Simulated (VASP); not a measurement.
Set up this calculation in VASP 6.6.1, as the native input.

| Property | Result |
| --- | --- |
| Task | single point |
| Functional | PBE |
| Potentials or basis | VASP PAW PBE potentials, release 64 (Pr_3, Sc_sv, O), 4f in core |
| Cutoff | 600 eV |
| k mesh | 6 × 12 × 12 |
| Occupations | gaussian, width 0.1 eV |
| Spin | no spin polarisation |
| Dipole correction | no |
| Further INCAR settings | ALGO = Normal; EDIFF = 1e-06; NBANDS = 21 |

The structure of PrScO lies in POSCAR:

```
PrScO
1.0
    5.7272437956      0.0000000000      0.0000000000
    0.0000000000      1.7875647682      3.0960716467
    0.0000000000     -1.7875647682      3.0960716467
Pr Sc O
1 1 1
Direct
    0.0000000000      0.0420319208      0.0420319208
    0.5000000000      0.7081727685      0.7081727685
    0.5000000000      0.0415005355      0.0415005355
```

The cell was generated, and may not be a known phase.

The input as run:

INCAR

```
SYSTEM = PrScO
PREC = Accurate
ENCUT = 600
EDIFF = 1E-6
ISMEAR = 0
SIGMA = 0.1
LREAL = .FALSE.
LASPH = .TRUE.
NELM = 200
ALGO = Normal
ISIF = 2
LWAVE = .FALSE.
LCHARG = .FALSE.
GGA = PE
NBANDS = 21
GGA_COMPAT = .FALSE.
LMAXMIX = 6
```

KPOINTS

```
Automatic mesh
0
G
  6 12 12
  0 0 0
```

Potentials or basis: VASP PAW PBE potentials, release 64 (Pr_3, Sc_sv, O), 4f in core.

Run with:

```bash
$ cat potpaw_PBE.64/Pr_3/POTCAR potpaw_PBE.64/Sc_sv/POTCAR potpaw_PBE.64/O/POTCAR > POTCAR
$ mpirun -np 1 vasp_std > vasp.out
```

It gave:

```json
{"Pressure": "0.4 GPa", "Largest force": "0.007 eV/Å", "Band gap on the k mesh": "zero (bands 14 and 15 overlap by 0.89 eV)"}
```

Caveat: spin-orbit coupling is left out, which moves the levels of the heavy elements; the 4f electrons are frozen in the core, so they carry no moment and show no levels; the run has no spin polarisation.

Run time: 2.8 min on 1 thread of AMD EPYC 9R45 96-Core Processor (Zen 5) (shared host), peak memory 0.4 GiB.
